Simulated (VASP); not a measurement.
# Cr (Fmmm) in VASP: relaxation of cell and atoms with PBE

Aim: the relaxation of cell and atoms of Cr with PBE.

Program: VASP 6.6.1. These are calculated values, not measurements. Logs are shortened: lines on timing, memory, paths and dates and some standing lists are left out, and cuts for length are marked.

## (1) The cell of the first run

Symmetry: Fmmm, No. 69, orthorhombic system. Conventional cell: a = 2.772 Å, b = 3.951 Å, c = 8.805 Å, α = 90.00°, β = 90.00°, γ = 90.00°. Within 3.1 Å of Cr (site symmetry mm2) lie 11 Cr at 2.31 to 2.88 Å.

## (2) Relaxation of cell and atoms, PBE

INCAR

```
PREC = Accurate
ENCUT = 600
EDIFF = 1E-6
ISMEAR = 0
SIGMA = 0.1
LREAL = F
LASPH = T
NELM = 80
ALGO = Fast
ISIF = 3
LWAVE = F
LCHARG = F
GGA = PE
IBRION = 2
NSW = 100
EDIFFG = -0.01
KPAR = 4
```

KPOINTS

```
Automatic mesh
0
Gamma
  24 24 24
```

POSCAR

```
Cr
1.0
    0.0000000000      1.9753299572      4.4024348906
    1.3862001501      0.0000000000      4.4024348906
    1.3862001501      1.9753299572      0.0000000000
Cr
2
Direct
    0.8687171243      0.8687171243      0.1312828757
    0.1312828757      0.1312828757      0.8687171243
```

Potentials or basis: VASP PAW PBE potentials, release 64 (Cr_pv).

The run is started by

```console
cat potpaw_PBE.64/Cr_pv/POTCAR > POTCAR
mpirun -np 4 vasp_std > vasp.out
```

OUTCAR:

```text
PREC = Accurate
   ENCUT = 600
   EDIFF = 1E-6
   ISMEAR = 0
   LREAL = F
   LASPH = T
   NELM = 80
   ISIF = 3
   GGA = PE
   IBRION = 2
   NSW = 100
   EDIFFG = -0.01

 ion  position               nearest neighbor table
   1  0.869  0.869  0.131-   2 2.31   2 2.51   2 2.51   2 2.88   2 2.88
   2  0.131  0.131  0.869-   1 2.31   1 2.51   1 2.51   1 2.88   1 2.88

  LATTYP: Found a face centered orthorhombic cell.
 ALAT       =     2.7724003002
 B/A-ratio  =     1.4249962078
 C/A-ratio  =     3.1759013230

  Lattice vectors:

 A1 = (   0.0000000000,   1.9753299572,   4.4024348906)
 A2 = (   1.3862001501,   0.0000000000,   4.4024348906)
 A3 = (   1.3862001501,   1.9753299572,   0.0000000000)

Analysis of symmetry for initial positions (statically):
=====================================================================
 Subroutine PRICEL returns:
 Original cell was already a primitive cell.

 Routine SETGRP: Setting up the symmetry group for a
 face centered orthorhombic supercell.

 Subroutine GETGRP returns: Found  8 space group operations
 (whereof  8 operations were pure point group operations)
 out of a pool of  8 trial point group operations.

The static configuration has the point symmetry D_2h.

Analysis of symmetry for dynamics (positions and initial velocities):
=====================================================================
 Subroutine PRICEL returns:
 Original cell was already a primitive cell.

 Routine SETGRP: Setting up the symmetry group for a
 face centered orthorhombic supercell.

 Subroutine GETGRP returns: Found  8 space group operations
 (whereof  8 operations were pure point group operations)
 out of a pool of  8 trial point group operations.

The dynamic configuration has the point symmetry D_2h.

 Subroutine INISYM returns: Found  8 space group operations
 (whereof  8 operations are pure point group operations),
 and found     1 'primitive' translations

----------------------------------------------------------------------------------------

                                     Primitive cell

  volume of cell :      24.1095

  direct lattice vectors                    reciprocal lattice vectors
     0.000000000  1.975329957  4.402434891    -0.360698273  0.253122269  0.113573514
     1.386200150  0.000000000  4.402434891     0.360698273 -0.253122269  0.113573514
     1.386200150  1.975329957  0.000000000     0.360698273  0.253122269 -0.113573514

[... 108 lines left out ...]
   GGA     = PE    functional components
   LHFCALC =     F    Hartree Fock is set to
   AEXX    =    0.0000 exact exchange contribution
   IVDW    =     0    specifies the selected vdW correction
   LEPSILON=     F    determine dielectric tensor
   LRPA    =     F    only Hartree local field effects (RPA)
 conjugate gradient relaxation of ions
 non-spin polarized calculation
 RMM-DIIS sequential band-by-band and
 Gauss-broadening in eV      SIGMA  =   0.10
  energy-cutoff  :      600.00
  volume of cell :       24.11
 maximum number of plane-waves:       820
   NGX = 19   NGY = 19   NGZ =  9

--------------------------------------- Ionic step        1  -------------------------------------------

 number of electron      24.0000007 magnetization

 Free energy of the ion-electron system (eV)
  ---------------------------------------------------
  ext. energy  EPLUGINS =         0.00000000
  ---------------------------------------------------
  free energy    TOTEN  =       -18.07962930 eV

  energy without entropy =      -18.07025203  energy(sigma->0) =      -18.07494066

------------------------ aborting loop because EDIFF is reached ----------------------------------------

  FORCE on cell =-STRESS in cart. coord.  units (eV):
  Direction    XX          YY          ZZ          XY          YZ          ZX
  --------------------------------------------------------------------------------------
  -------------------------------------------------------------------------------------
  Total       -0.0585799      0.1899379     -0.2460267     -0.0000000      0.0000000      0.0000000
  in kB       -3.8928745     12.6221593    -16.3494948     -0.0000000      0.0000000      0.0000000
  external PRESSURE =      -2.5400700 kB  Pullay stress =       0.0000000 kB
[... 89 lines left out ...]
  FREE ENERGIE OF THE ION-ELECTRON SYSTEM (eV)
  ---------------------------------------------------
  free  energy   TOTEN  =       -18.0813183200 eV

  energy  without entropy=      -18.0720948852  energy(sigma->0) =      -18.07670660

[... ionic steps 4 to 8 ...]

--------------------------------------- Ionic step        9  -------------------------------------------

 number of electron      24.0000005 magnetization

------------------------ aborting loop because EDIFF is reached ----------------------------------------
[... 67 lines left out ...]
--------------------------------------- Ionic step       11  -------------------------------------------

 number of electron      24.0000005 magnetization

 Free energy of the ion-electron system (eV)
  ---------------------------------------------------
  ext. energy  EPLUGINS =         0.00000000
  ---------------------------------------------------
  free energy    TOTEN  =       -18.08142518 eV

  energy without entropy =      -18.07216603  energy(sigma->0) =      -18.07679561

 E-fermi :  10.4411     XC(G=0): -13.3733

 val. band max:       10.4400913450   @ k =   0.3750   0.0000   0.1250
 cond. band min:      10.4413313326   @ k =  -0.2500   0.4167   0.1667
 fundamental gap:      0.0012399876
 Fermi energy:        10.4410836599

 k-point     1 :       0.0000    0.0000    0.0000
  band No.  band energies     occupation
      1     -33.0992      2.00000
      2     -32.2715      2.00000
      3     -32.2107      2.00000
      4     -32.1050      2.00000
      5     -32.0601      2.00000
      6     -32.0518      2.00000
[... 433 lines left out ...]
      3     -32.6851      2.00000
      4     -32.2615      2.00000
      5     -32.1556      2.00000
      6     -32.1314      2.00000
[... 8 lines left out ...]
     15      12.2985      0.00000
     16      12.5035      0.00000

 [... further k-points ...]

------------------------ aborting loop because EDIFF is reached ----------------------------------------

  FORCE on cell =-STRESS in cart. coord.  units (eV):
  Direction    XX          YY          ZZ          XY          YZ          ZX
  --------------------------------------------------------------------------------------
  -------------------------------------------------------------------------------------
  Total       -0.0061448     -0.0070527     -0.0081100      0.0000000      0.0000000      0.0000000
  in kB       -0.4090909     -0.4695349     -0.5399249      0.0000000      0.0000000      0.0000000
  external PRESSURE =      -0.4728503 kB  Pullay stress =       0.0000000 kB
[... 17 lines left out ...]
  FREE ENERGIE OF THE ION-ELECTRON SYSTEM (eV)
  ---------------------------------------------------
  free  energy   TOTEN  =       -18.0814251782 eV

  energy  without entropy=      -18.0721660345  energy(sigma->0) =      -18.07679561

 reached required accuracy - stopping structural energy minimisation
```

OSZICAR:

```text
N       E                     dE             d eps       ncg     rms          rms(c)
DAV:   1     0.247678046089E+03    0.24768E+03   -0.16153E+04 62824   0.207E+03
DAV:   2    -0.123374461385E+02   -0.26002E+03   -0.25830E+03 64496   0.526E+02
DAV:   3    -0.206750411714E+02   -0.83376E+01   -0.82451E+01 84112   0.107E+02
[... 85 lines left out ...]
RMM:   2    -0.180814153104E+02   -0.57838E-04   -0.10547E-03 63417   0.439E-01    0.250E-02
RMM:   3    -0.180814215431E+02   -0.62326E-05   -0.21588E-04 64459   0.162E-01    0.113E-02
RMM:   4    -0.180814242760E+02   -0.27329E-05   -0.45582E-05 67764   0.815E-02    0.810E-03
RMM:   5    -0.180814251435E+02   -0.86752E-06   -0.12842E-05 63135   0.283E-02    0.585E-03
RMM:   6    -0.180814251782E+02   -0.34748E-07   -0.16745E-06 37156   0.141E-02
  11 F= -.18081425E+02 E0= -.18076796E+02  d E =-.113161E-04
```

CONTCAR:

```text
Cr
   1.00000000000000
    -0.0000000000000000    1.9907384147435432    4.3661390608701725
     1.3843817710709552   -0.0000000000000000    4.3661390608701725
     1.3843817710709552    1.9907384147435432    0.0000000000000000
  Cr
     2
Direct
     0.8685959119361861    0.8685959119361861    0.1314040880638140
     0.1314040880638140    0.1314040880638140    0.8685959119361861

  0.00000000E+00  0.00000000E+00  0.00000000E+00
  0.00000000E+00  0.00000000E+00  0.00000000E+00
```

Wall time 66 min (4 MPI ranks of Oxide Virtual Turin-like, shared host); peak memory 0.84 GiB.

What came out:

- Free energy: -18.0814 eV
- Relaxed volume: 12.03 Å³/atom
- Relaxed cell: a = 4.799 Å, b = 4.580 Å, c = 2.425 Å, α = 80.06°, β = 70.09°, γ = 29.85°
- Space group after relaxing (to 0.1 Å): Fmmm (No. 69)
- Energy gained by relaxing: 0.9 meV/atom
- Ionic steps: 11
- Pressure after relaxing: 0.0 GPa
- Band gap on the k mesh: zero (bands 12 and 13 overlap by 1.31 eV)

The path:
```csv
step,energy change (eV),largest force (eV/Å),pressure (GPa),volume (Å³)
1,0.0000,0.0017,-0.25,24.11
2,-0.0016,0.0141,0.19,24.04
3,-0.0017,0.0167,0.43,24.02
4,-0.0017,0.0196,0.45,24.02
5,-0.0016,0.0080,-0.57,24.13
6,-0.0018,0.0155,0.07,24.07
7,-0.0018,0.0115,-0.19,24.08
8,-0.0018,0.0164,-0.14,24.07
9,-0.0018,0.0160,0.01,24.07
10,-0.0018,0.0127,-0.08,24.07
11,-0.0018,0.0018,-0.05,24.07
```

Final structure:
```cif
data_structure
_symmetry_space_group_name_H-M 'P 1'
_symmetry_Int_Tables_number 1
_cell_length_a 4.7986
_cell_length_b 4.5804
_cell_length_c 2.4248
_cell_angle_alpha 80.063
_cell_angle_beta 70.087
_cell_angle_gamma 29.850
_cell_volume 24.07
loop_
_atom_site_label
_atom_site_type_symbol
_atom_site_fract_x
_atom_site_fract_y
_atom_site_fract_z
_atom_site_occupancy
Cr1 Cr 0.86860 0.86860 0.13140 1
Cr2 Cr 0.13140 0.13140 0.86860 1
```

Caveat: the run has no spin polarisation. Spin polarisation is off, so any magnetic state and its effect on volume and gap are missing.
